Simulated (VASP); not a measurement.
The system is WF2.

```
CELL_PARAMETERS angstrom
5.89266 0.00000 0.00000
0.00000 5.89266 0.00000
0.00000 0.00000 2.45320
ATOMIC_POSITIONS crystal
W 0.00000 0.00000 0.00000
W 0.50000 0.50000 0.50000
F 0.24578 0.24578 0.00000
F 0.75422 0.75422 0.00000
F 0.74578 0.25422 0.50000
F 0.25422 0.74578 0.50000
```

```yaml
Program: VASP 6.6.1
Task: relaxation of cell and atoms
Functional: PBE
Potentials_or_basis: VASP PAW PBE potentials, release 64 (W_sv, F)
Cutoff: 600 eV
k_mesh: 6 × 6 × 14
Occupations: gaussian, width 0.1 eV
Spin: no spin polarisation
```

At the start: pressure 1.6 GPa; volume 14.20 Å³/atom.

Q: How do energy, volume and symmetry change on relaxing?

A: Over 7 steps the energy falls by 2.6 meV/atom and the volume is 14.29 Å³/atom (+0.6 %); space group P4_2/mnm (No. 136, to 0.1 Å) before and after.

Step by step:
| step | energy change (eV) | largest force (eV/Å) | pressure (GPa) | volume (Å³) |
| --- | --- | --- | --- | --- |
| 1 | 0.0000 | 0.1281 | 1.59 | 85.18 |
| 2 | -0.0094 | 0.0281 | -1.41 | 86.92 |
| 3 | -0.0133 | 0.0604 | -0.39 | 86.29 |
| 4 | -0.0147 | 0.0686 | -0.01 | 85.96 |
| 5 | -0.0148 | 0.0733 | 0.19 | 85.79 |
| 6 | -0.0157 | 0.0270 | 0.06 | 85.74 |
| 7 | -0.0158 | 0.0006 | -0.01 | 85.71 |

Final structure:
```
CELL_PARAMETERS angstrom
5.87602 0.00000 0.00000
0.00000 5.87602 0.00000
0.00000 0.00000 2.48242
ATOMIC_POSITIONS crystal
W 0.00000 0.00000 0.00000
W 0.50000 0.50000 0.50000
F 0.24763 0.24763 0.00000
F 0.75237 0.75237 0.00000
F 0.74763 0.25237 0.50000
F 0.25237 0.74763 0.50000
```

Cost: the PBE cell relaxation behind this (6 atoms in its input) took 10 min of wall time on one MPI rank of Intel Xeon 8481C. Command: `mpirun -np 1 vasp_std > vasp.out`. The host was shared, so the time is rough.
